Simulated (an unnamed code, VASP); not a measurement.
BN: VASP beside the unnamed code

```
B N
1.0
     0.00000    1.81206    1.81206
     1.81206    0.00000    1.81206
     1.86159    1.86159   -0.04953
B N
1 1
Direct
  0.00000 0.00000 0.00000
  0.75000 0.75000 0.75000
```

Alike in both runs: task single point; functional LDA; k mesh 12 × 12 × 12; occupations gaussian, width 0.05 eV; no spin polarisation.

|  | VASP | unnamed code |
| --- | --- | --- |
| version | VASP 6.6.1 | unnamed code |
| potentials or method | VASP PAW LDA potentials, release 64 (B, N) | scalar-relativistic, plane waves, PAW |
| plane-wave cutoff (eV) | 600 | 520 |
| valence electrons in the cell | 8 | 8 |

|  | VASP | unnamed code | unnamed code less VASP |
| --- | --- | --- | --- |
| gap on the k mesh at the Fermi level (eV) | 4.19 | 4.20 | +0.009 |
| least direct gap on the mesh (eV) | 7.38 | 7.38 | +0.002 |
| pressure (GPa) | -25.5 | -26.2 | -0.64 |
| traceless stress, the component that is largest in VASP (GPa) | -10.34 | -10.27 | +0.068 |
| rms of the force components (eV/Å) | 0.060 | 0.066 | +0.0058 |

The unnamed code warns that its potentials were made for another functional, while VASP's fit it. LDA's correlation is that of Perdew and Zunger in VASP and of Perdew and Wang (1992) in the unnamed code. Atom by atom the forces differ by 0.006 eV/Å (rms over components).

Time and hardware:

- unnamed code: 5.5 s of wall time on 1 thread of an Arm Neoverse N1, started by `dft run input.yaml --threads 1 --pin off --max-ram 2048MiB --backend cpu --events-out ev --progress --plain --runs-dir out`.

Each run was timed once on a host shared with other jobs, which can slow it. A time includes anything else that the run computed. The unnamed code was a development build.
